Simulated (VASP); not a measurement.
# TbMo (Pm-3m) in VASP: single point with PBE

Aim: the single point of TbMo with PBE.

All numbers are computed with VASP 6.6.1; they aren't measurements. Logs are shortened: lines on timing, memory, paths and dates and some standing lists are left out, and cuts for length are marked.

### 1 The cell of the first run

Symmetry: Pm-3m, No. 221, cubic system. Conventional cell: a = 3.550 Å, b = 3.550 Å, c = 3.550 Å, α = 90.00°, β = 90.00°, γ = 90.00°. Within 4.0 Å of Tb (site symmetry m-3m) lie 8 Mo at 3.07 Å and 6 Tb at 3.55 Å. Mo (site symmetry m-3m) has 8 Tb at 3.07 Å and 6 Mo at 3.55 Å within 4.0 Å.

The cell was generated, and may not be a known phase.

### 2 Single point, PBE

File INCAR:

```
PREC = Accurate
ENCUT = 690
EDIFF = 1E-6
ISMEAR = 0
SIGMA = 0.1
LREAL = F
LASPH = T
NELM = 300
ALGO = All
ISIF = 2
LWAVE = F
LCHARG = F
GGA = PE
NBANDS = 24
GGA_COMPAT = F
LMAXMIX = 6
ISEARCH = 1
KPAR = 4
```

File KPOINTS:

```
Automatic mesh
0
Gamma
  6 6 6
```

File POSCAR:

```
TbMo
1.0
    3.5502245200      0.0000000000      0.0000000000
    0.0000000000      3.5502245200      0.0000000000
    0.0000000000      0.0000000000      3.5502245200
Tb Mo
1 1
Direct
    0.0000000000      0.0000000000      0.0000000000
    0.5000000000      0.5000000000      0.5000000000
```

Potentials or basis: VASP PAW PBE potentials, release 64 (Tb, Mo_sv).

Launch:

```
$ cat potpaw_PBE.64/Tb/POTCAR potpaw_PBE.64/Mo_sv/POTCAR > POTCAR
$ mpirun -np 4 vasp_std > vasp.out
```

OUTCAR:

```text
PREC = Accurate
   ENCUT = 690
   EDIFF = 1E-6
   ISMEAR = 0
   LREAL = F
   LASPH = T
   NELM = 300
   ISIF = 2
   GGA = PE

 ion  position               nearest neighbor table
   1  0.000  0.000  0.000-   2 3.07   2 3.07   2 3.07   2 3.07   2 3.07   2 3.07   2 3.07   2 3.07

   2  0.500  0.500  0.500-   1 3.07   1 3.07   1 3.07   1 3.07   1 3.07   1 3.07   1 3.07   1 3.07

  LATTYP: Found a simple cubic cell.
 ALAT       =     3.5502245200

  Lattice vectors:

 A1 = (   3.5502245200,   0.0000000000,   0.0000000000)
 A2 = (   0.0000000000,   3.5502245200,   0.0000000000)
 A3 = (   0.0000000000,   0.0000000000,   3.5502245200)

Analysis of symmetry for initial positions (statically):
=====================================================================
 Subroutine PRICEL returns:
 Original cell was already a primitive cell.

 Routine SETGRP: Setting up the symmetry group for a
 simple cubic supercell.

 Subroutine GETGRP returns: Found 48 space group operations
 (whereof 48 operations were pure point group operations)
 out of a pool of 48 trial point group operations.

The static configuration has the point symmetry O_h .

Analysis of symmetry for dynamics (positions and initial velocities):
=====================================================================
 Subroutine PRICEL returns:
 Original cell was already a primitive cell.

 Routine SETGRP: Setting up the symmetry group for a
 simple cubic supercell.

 Subroutine GETGRP returns: Found 48 space group operations
 (whereof 48 operations were pure point group operations)
 out of a pool of 48 trial point group operations.

The dynamic configuration has the point symmetry O_h .

 Subroutine INISYM returns: Found 48 space group operations
 (whereof 48 operations are pure point group operations),
 and found     1 'primitive' translations

----------------------------------------------------------------------------------------

                                     Primitive cell

  volume of cell :      44.7474

  direct lattice vectors                    reciprocal lattice vectors
     3.550224520  0.000000000  0.000000000     0.281672326  0.000000000  0.000000000
     0.000000000  3.550224520  0.000000000     0.000000000  0.281672326  0.000000000
     0.000000000  0.000000000  3.550224520     0.000000000  0.000000000  0.281672326

  length of vectors
     3.550224520  3.550224520  3.550224520     0.281672326  0.281672326  0.281672326

  position of ions in fractional coordinates (direct lattice)
     0.000000000  0.000000000  0.000000000
     0.500000000  0.500000000  0.500000000

  ion indices of the primitive-cell ions
   primitive index   ion index
                 1           1
                 2           2

----------------------------------------------------------------------------------------

 KPOINTS: Automatic mesh

Automatic generation of k-mesh.
 Grid dimensions read from file:
 generate k-points for:    6    6    6

 Generating k-lattice:

  Cartesian coordinates                     Fractional coordinates (reciprocal lattice)
     0.046945388  0.000000000  0.000000000     0.166666667  0.000000000  0.000000000
     0.000000000  0.046945388  0.000000000     0.000000000  0.166666667  0.000000000
     0.000000000  0.000000000  0.046945388     0.000000000  0.000000000  0.166666667

  Length of vectors
     0.046945388  0.046945388  0.046945388

  Shift w.r.t. Gamma in fractional coordinates (k-lattice)
     0.000000000  0.000000000  0.000000000

 Subroutine IBZKPT returns following result:
 ===========================================

 Found     20 irreducible k-points:

 Following reciprocal coordinates:
            Coordinates               Weight
  0.000000  0.000000  0.000000      1.000000
  0.166667  0.000000  0.000000      6.000000
  0.333333  0.000000  0.000000      6.000000
  0.500000  0.000000  0.000000      3.000000
  0.166667  0.166667  0.000000     12.000000
  0.333333  0.166667  0.000000     24.000000
[... 12 lines left out ...]
  0.500000  0.500000  0.333333      6.000000
  0.500000  0.500000  0.500000      1.000000
   k-points           NKPTS =     20   k-points in BZ     NKDIM =     20   number of bands    NBANDS=     24
   number of dos      NEDOS =    301   number of ions     NIONS =      2
   total plane-waves  NPLWV =  27000
   dimension x,y,z NGX =    30 NGY =   30 NGZ =   30
   dimension x,y,z NGXF=    60 NGYF=   60 NGZF=   60
   ions per type =               1   1
   NGX,Y,Z   is equivalent  to a cutoff of  14.05, 14.05, 14.05 a.u.
   NGXF,Y,Z  is equivalent  to a cutoff of  28.10, 28.10, 28.10 a.u.
 SYSTEM =  unknown system
   PREC   = accura    normal or accurate (medium, high low for compatibility)
   ISTART =      0    job   : 0-new  1-cont  2-samecut
   ICHARG =      2    charge: 1-file 2-atom 10-const
   ISPIN  =      1    spin polarized calculation?
   LNONCOLLINEAR =      F non collinear calculations
   LSORBIT =      F    spin-orbit coupling
   LASPH  =      T    aspherical Exc in radial PAW
   ENCUT  =  690.0 eV  50.71 Ry    7.12 a.u.   7.60  7.60  7.60*2*pi/ulx,y,z
   NELM   =    300;   NELMIN=  2; NELMDL= -5     # of ELM steps
   EDIFF  = 0.1E-05   stopping-criterion for ELM
   LREAL  =      F    real-space projection
   EDIFFG = 0.1E-04   stopping-criterion for IOM
   NSW    =      0    number of steps for IOM
   IBRION =     -1    ionic relax: 0-MD 1-quasi-New 2-CG
   NFREE  =      0    steps in history (QN), initial steepest desc. (CG)
   ISIF   =      2    stress and relaxation
   ISYM   =      2    0-nonsym 1-usesym 2-fastsym
   POTIM  = 0.5000    time-step for ionic-motion
   TEBEG  =    0.0;   TEEND  =   0.0 temperature during run
   PSTRESS=    0.0 pullay stress
   NELECT =      33.0000    total number of electrons
   NUPDOWN=      -1.0000    fix difference up-down
   EMIN   =  10.00;   EMAX   =-10.00  energy-range for DOS
   EFERMI =   0.00;   METHOD = LEGACY
   ISMEAR =     0;   SIGMA  =   0.10  broadening in eV -4-tet -1-fermi 0-gaus
   EFERMI_NEDOS =   21; number of points for ismear=-14 and -15
   IALGO  =     58    algorithm
   IMIX   =      4    mixing-type and parameters
     AMIX     =   0.40;   BMIX     =  1.00
     AMIX_MAG =   1.60;   BMIX_MAG =  1.00
  volume/ion in A,a.u.               =      22.37       150.99
  Fermi-wavevector in a.u.,A,eV,Ry     =   1.479075  2.795047 29.764978  2.187664
  Thomas-Fermi vector in A             =   2.593278
   LORBIT       =      0    0 simple, 1 ext, 2 COOP (PROOUT), +10 PAW based schemes
   GGA     = PE    functional components
   LHFCALC =     F    Hartree Fock is set to
   AEXX    =    0.0000 exact exchange contribution
   IVDW    =     0    specifies the selected vdW correction
   LEPSILON=     F    determine dielectric tensor
   LRPA    =     F    only Hartree local field effects (RPA)
 non-spin polarized calculation
 Gauss-broadening in eV      SIGMA  =   0.10
  energy-cutoff  :      690.00
  volume of cell :       44.75
 maximum number of plane-waves:      1856
   NGX = 15   NGY = 15   NGZ = 15

 number of electron      32.9999986 magnetization

 Free energy of the ion-electron system (eV)
  ---------------------------------------------------
  ext. energy  EPLUGINS =         0.00000000
  ---------------------------------------------------
  free energy    TOTEN  =       -14.07775186 eV

  energy without entropy =      -13.92038513  energy(sigma->0) =      -13.99906849

 E-fermi :   5.6605     XC(G=0): -11.6123

 val. band max:        5.6516650152   @ k =   0.5000   0.3333   0.1667
 cond. band min:       5.6589848971   @ k =   0.5000   0.5000   0.1667
 fundamental gap:      0.0073198819
 Fermi energy:         5.6605203908

 k-point     1 :       0.0000    0.0000    0.0000
  band No.  band energies     occupation
      1     -54.6812      2.00000
      2     -37.3386      2.00000
      3     -28.7433      2.00000
      4     -28.7433      2.00000
      5     -28.7433      2.00000
      6     -14.2237      2.00000
[... 16 lines left out ...]
     23       9.8417      0.00000
     24      13.3839      0.00000

 k-point     2 :       0.1667    0.0000    0.0000
  band No.  band energies     occupation
      1     -54.6802      2.00000
      2     -37.3333      2.00000
      3     -28.7583      2.00000
      4     -28.7411      2.00000
      5     -28.7411      2.00000
      6     -14.3641      2.00000
[... 16 lines left out ...]
     23       9.9605      0.00000
     24      11.4470      0.00000

 k-point     3 :       0.3333    0.0000    0.0000
  band No.  band energies     occupation
      1     -54.6781      2.00000
      2     -37.3226      2.00000
      3     -28.7882      2.00000
      4     -28.7368      2.00000
      5     -28.7368      2.00000
      6     -14.6318      2.00000
[... 16 lines left out ...]
     23       9.5885      0.00000
     24       9.7698      0.00000

 k-point     4 :       0.5000    0.0000    0.0000
  band No.  band energies     occupation
      1     -54.6771      2.00000
      2     -37.3172      2.00000
      3     -28.8030      2.00000
      4     -28.7346      2.00000
      5     -28.7346      2.00000
      6     -14.7597      2.00000
[... 16 lines left out ...]
     23       8.8605      0.00000
     24       9.1241      0.00000

 k-point     5 :       0.1667    0.1667    0.0000
  band No.  band energies     occupation
      1     -54.6791      2.00000
      2     -37.3274      2.00000
      3     -28.7605      2.00000
      4     -28.7541      2.00000
      5     -28.7391      2.00000
      6     -14.3728      2.00000
[... 343 lines left out ...]
 k-point    18 :       0.5000    0.3333    0.3333
  band No.  band energies     occupation
      1     -54.6712      2.00000
      2     -37.2748      2.00000
      3     -28.8044      2.00000
      4     -28.7856      2.00000
      5     -28.7834      2.00000
      6     -14.6429      2.00000
[... 16 lines left out ...]
     23       8.5345      0.00000
     24      11.7829      0.00000

 k-point    19 :       0.5000    0.5000    0.3333
  band No.  band energies     occupation
      1     -54.6702      2.00000
      2     -37.2680      2.00000
      3     -28.8027      2.00000
      4     -28.8027      2.00000
      5     -28.7818      2.00000
      6     -14.6350      2.00000
[... 16 lines left out ...]
     23       8.0480      0.00000
     24      12.4916      0.00000

 k-point    20 :       0.5000    0.5000    0.5000
  band No.  band energies     occupation
      1     -54.6693      2.00000
      2     -37.2615      2.00000
      3     -28.7996      2.00000
      4     -28.7996      2.00000
      5     -28.7996      2.00000
      6     -14.6348      2.00000
[... 16 lines left out ...]
     23       7.6751      0.00000
     24      12.2407      0.00000

------------------------ aborting loop because EDIFF is reached ----------------------------------------

  FORCE on cell =-STRESS in cart. coord.  units (eV):
  Direction    XX          YY          ZZ          XY          YZ          ZX
  --------------------------------------------------------------------------------------
  -------------------------------------------------------------------------------------
  Total       -2.6392802     -2.6392802     -2.6392802      0.0000000      0.0000000      0.0000000
  in kB      -94.4993074    -94.4993074    -94.4993074      0.0000000      0.0000000      0.0000000
  external PRESSURE =     -94.4993074 kB  Pullay stress =       0.0000000 kB

 VOLUME and BASIS-vectors are now :
 -----------------------------------------------------------------------------
  energy-cutoff  :      690.00
  volume of cell :       44.75
      direct lattice vectors                 reciprocal lattice vectors
     3.550224520  0.000000000  0.000000000     0.281672326  0.000000000  0.000000000
     0.000000000  3.550224520  0.000000000     0.000000000  0.281672326  0.000000000
     0.000000000  0.000000000  3.550224520     0.000000000  0.000000000  0.281672326

 POSITION                                       TOTAL-FORCE (eV/Angst)
 -----------------------------------------------------------------------------------
      0.00000      0.00000      0.00000         0.000000      0.000000      0.000000
      1.77511      1.77511      1.77511         0.000000      0.000000      0.000000
 -----------------------------------------------------------------------------------
    total drift:                                0.000000      0.000000      0.000000

  FREE ENERGIE OF THE ION-ELECTRON SYSTEM (eV)
  ---------------------------------------------------
  free  energy   TOTEN  =       -14.0777518563 eV

  energy  without entropy=      -13.9203795636  energy(sigma->0) =      -13.99906571
```

It took 56 s on 4 MPI ranks of AMD EPYC 9R45 (Zen 5), shared host; peak memory 0.19 GiB.

Results:

```
Free energy            : -14.0778 eV
Pressure               : -9.4 GPa
Band gap on the k mesh : zero (an odd number of electrons rules out a gap without spin polarisation)
```

Levels at points of the mesh, in eV from the Fermi level:
| k point | band 14 | band 15 | band 16 | band 17 | band 18 | band 19 | band 20 | band 21 |
| --- | --- | --- | --- | --- | --- | --- | --- | --- |
| (0.00, 0.00, 0.00) | -0.07 | -0.07 | -0.07 | -0.07 | -0.07 | 0.46 | 0.46 | 0.46 |
| (0.50, 0.00, 0.00) | -0.44 | -0.21 | 0.03 | 0.03 | 0.39 | 0.81 | 0.81 | 1.37 |
| (0.50, 0.50, 0.00) | -0.16 | -0.16 | -0.06 | -0.06 | 0.03 | 0.05 | 1.89 | 2.42 |
| (0.50, 0.50, 0.50) | -0.08 | -0.08 | 0.03 | 0.03 | 0.03 | 0.15 | 0.15 | 0.15 |

Caveat: the cell stands under tension; spin-orbit coupling is left out, which moves the levels of the heavy elements; semilocal functionals describe open f shells poorly, which spoils levels, moments and volumes. Spin polarisation is off, so any magnetic state and its effect on volume and gap are missing.
